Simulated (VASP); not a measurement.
# CaS (Oldhamite) (Fm-3m) in VASP: further runs, part 2 of 2

VASP 6.6.1. Earlier steps stand in the parts before.

### 3 Single point, PBEsol (volume scaled by 1.02)

INCAR

```
ALGO = Normal
EDIFF = 1E-6
ENCUT = 500
GGA = PS
GGA_COMPAT = F
ISIF = 2
ISMEAR = -1
LASPH = T
LCHARG = T
LELF = T
LREAL = F
LVHAR = T
LWAVE = F
NBANDS = 15
NELM = 120
PREC = Accurate
SIGMA = 0.05
```

KPOINTS

```
k-points
0
Gamma
  8 8 8
```

POSCAR

```
CaS
1.0
    0.0000000000      2.8618283633      2.8618283633
    2.8618283633      0.0000000000      2.8618283633
    2.8618283633      2.8618283633      0.0000000000
Ca S
1 1
Direct
    0.0000000000      0.0000000000      0.0000000000
    0.5000000000      0.5000000000      0.5000000000
```

Potentials or basis: VASP PAW PBE potentials, release 64 (Ca_sv, S).

On the command line:

```console
$ cat potpaw_PBE.64/Ca_sv/POTCAR potpaw_PBE.64/S/POTCAR > POTCAR
$ mpirun -np 1 vasp_std > vasp.out
```

Run time: 23 s. Hardware: 1 thread of Intel Xeon Platinum 8375C at 2.90GHz (Ice Lake), shared host; peak memory 0.17 GiB.

The run converged. Its results:

```
Free energy            : -10.9003 eV
Pressure               : -2.5 GPa
Band gap on the k mesh : 2.27 eV, indirect (least direct gap 3.08 eV)
```

Levels at points of the mesh, in eV from the valence-band top:
| k point | band 4 | band 5 | band 6 | band 7 | band 8 | band 9 | band 10 | band 11 | band 12 | band 13 |
| --- | --- | --- | --- | --- | --- | --- | --- | --- | --- | --- |
| (0.00, 0.00, 0.00) | -20.11 | -11.28 | 0.00 | 0.00 | 0.00 | 3.88 | 4.09 | 4.09 | 4.09 | 4.71 |
| (0.50, 0.00, 0.00) | -20.12 | -10.48 | -3.11 | -1.15 | -1.15 | 5.02 | 5.97 | 6.12 | 6.12 | 8.06 |
| (0.50, 0.50, 0.00) | -20.15 | -10.66 | -2.29 | -0.81 | -0.81 | 2.27 | 5.55 | 5.81 | 6.69 | 6.72 |

Caveat: the cell differs from its parent crystal (volume scaled by 1.02); the PAW data sets were made with another functional, which shifts forces and pressure a little. A k mesh can miss the band edges.

### 4 Single point, PBEsol

This run uses another cell than the first one, of 22.98 Å³/atom, 1.064 times its volume.

INCAR

```
SYSTEM = CaS
PREC     = Accurate       ! precision mode
ENCUT    = 500            ! plane-wave cutoff, eV
EDIFF    = 1E-6           ! SCF threshold, eV
ISMEAR   = -1             ! smearing method
SIGMA    = 0.05           ! smearing width, eV
LREAL    = .FALSE.        ! projectors in reciprocal space
LASPH    = .TRUE.         ! aspherical terms in the spheres
NELM     = 120            ! most SCF steps
ALGO     = Normal         ! electronic algorithm
ISIF     = 2              ! what is computed and relaxed
LWAVE    = .FALSE.        ! write WAVECAR
LCHARG   = .FALSE.        ! write CHGCAR
GGA      = PS             ! functional
NBANDS   = 15             ! bands
GGA_COMPAT= .FALSE.
```

KPOINTS

```
Automatic mesh
0
G
  8 8 8
  0 0 0
```

POSCAR

```
CaS
1.0
    0.0000000000      2.8430000000      2.8430000000
    2.8430000000      0.0000000000      2.8430000000
    2.8430000000      2.8430000000      0.0000000000
Ca S
1 1
Direct
    0.0000000000      0.0000000000      0.0000000000
    0.5000000000      0.5000000000      0.5000000000
```

Potentials or basis: VASP PAW PBE potentials, release 64 (Ca_sv, S).

On the command line:

```console
$ cat potpaw_PBE.64/Ca_sv/POTCAR potpaw_PBE.64/S/POTCAR > POTCAR
$ mpirun -np 1 vasp_std > vasp.out
```

OUTCAR:

```text
SYSTEM = CaS
   PREC = Accurate
   ENCUT = 500
   EDIFF = 1E-6
   ISMEAR = -1
   LREAL = .FALSE.
   LASPH = .TRUE.
   NELM = 120
   ISIF = 2
   GGA = PS

 ion  position               nearest neighbor table
   1  0.000  0.000  0.000-   2 2.84   2 2.84   2 2.84   2 2.84   2 2.84   2 2.84
   2  0.500  0.500  0.500-   1 2.84   1 2.84   1 2.84   1 2.84   1 2.84   1 2.84

  LATTYP: Found a face centered cubic cell.
 ALAT       =     5.6860000000

  Lattice vectors:

[... 609 lines left out ...]
      9       7.5800      0.00000
     10       7.9230      0.00000
     11       9.1121      0.00000
     12       9.4155      0.00000
     13       9.7073      0.00000
     14      10.6460      0.00000
     15      11.9607      0.00000

 [... further k-points ...]
[... 5 lines left out ...]
  --------------------------------------------------------------------------------------
  -------------------------------------------------------------------------------------
  Total       -0.4186807     -0.4186807     -0.4186807      0.0000000      0.0000000      0.0000000
  in kB      -14.5959689    -14.5959689    -14.5959689      0.0000000      0.0000000      0.0000000
  external PRESSURE =     -14.5959689 kB  Pullay stress =       0.0000000 kB

 VOLUME and BASIS-vectors are now :
 -----------------------------------------------------------------------------
  energy-cutoff  :      500.00
  volume of cell :       45.96
      direct lattice vectors                 reciprocal lattice vectors
     0.000000000  2.843000000  2.843000000    -0.175870559  0.175870559  0.175870559
     2.843000000  0.000000000  2.843000000     0.175870559 -0.175870559  0.175870559
     2.843000000  2.843000000  0.000000000     0.175870559  0.175870559 -0.175870559

 POSITION                                       TOTAL-FORCE (eV/Angst)
 -----------------------------------------------------------------------------------
      0.00000      0.00000      0.00000        -0.000000      0.000000     -0.000000
      2.84300      2.84300      2.84300         0.000000     -0.000000      0.000000
 -----------------------------------------------------------------------------------
    total drift:                               -0.000000      0.000000      0.000000

  FREE ENERGIE OF THE ION-ELECTRON SYSTEM (eV)
  ---------------------------------------------------
  free  energy   TOTEN  =       -10.9113489984 eV

  energy  without entropy=      -10.9113489984  energy(sigma->0) =      -10.91134900
```

OSZICAR:

```text
N       E                     dE             d eps       ncg     rms          rms(c)
DAV:   1     0.106646737703E+03    0.10665E+03   -0.74238E+03   870   0.968E+02
DAV:   2    -0.633118106711E+01   -0.11298E+03   -0.10726E+03  1115   0.246E+02
DAV:   3    -0.109199166067E+02   -0.45887E+01   -0.45534E+01  1172   0.479E+01
DAV:   4    -0.111401259109E+02   -0.22021E+00   -0.22014E+00  1286   0.904E+00
DAV:   5    -0.111416633226E+02   -0.15374E-02   -0.15373E-02  1158   0.818E-01    0.486E+00
DAV:   6    -0.109233952555E+02    0.21827E+00   -0.31684E-01  1066   0.310E+00    0.310E+00
DAV:   7    -0.109098102196E+02    0.13585E-01   -0.86510E-02  1137   0.193E+00    0.147E+00
DAV:   8    -0.109114543052E+02   -0.16441E-02   -0.13710E-02   996   0.987E-01    0.229E-01
DAV:   9    -0.109112079794E+02    0.24633E-03   -0.84804E-04  1108   0.268E-01    0.718E-02
DAV:  10    -0.109113392698E+02   -0.13129E-03   -0.16642E-04  1112   0.889E-02    0.161E-02
DAV:  11    -0.109113491870E+02   -0.99171E-05   -0.22779E-05  1080   0.457E-02    0.131E-02
DAV:  12    -0.109113489984E+02    0.18857E-06   -0.15895E-06   974   0.850E-03
   1 F= -.10911349E+02 E0= -.10911349E+02  d E =-.784660E-11
```

Wall time 24 s (1 thread of AMD EPYC 7R43 (Zen 3), shared host); peak memory 0.14 GiB.

Results:

* Free energy: -10.9113 eV
* Pressure: -1.5 GPa
* Band gap on the k mesh: 2.22 eV, indirect (least direct gap 3.05 eV)

Caveat: the PAW data sets were made with another functional, which shifts forces and pressure a little. PBEsol gaps usually lie below the measured ones, often by a third to a half.

### 5 Summary

| cell | gap on the mesh (eV) | pressure (GPa) |
| --- | --- | --- |
| a = 3.939 Å, angles 60.0°, 2 atoms | 2.06 | 2.5 |
| a = 4.047 Å, angles 60.0°, 2 atoms | 2.27 | -2.5 |
| a = 4.021 Å, angles 60.0°, 2 atoms | 2.22 | -1.5 |

Alike in all rows: task single point; level PBEsol; potentials or basis VASP PAW PBE potentials, release 64 (Ca_sv, S); no spin polarisation; k mesh 8 × 8 × 8; cutoff (eV) 500; smearing fermi-dirac 0.05 eV.

Caveats: the PAW data sets were made with another functional, which shifts forces and pressure a little.

Total energies depend on the potentials used, so only differences within one code and one set of settings carry meaning.
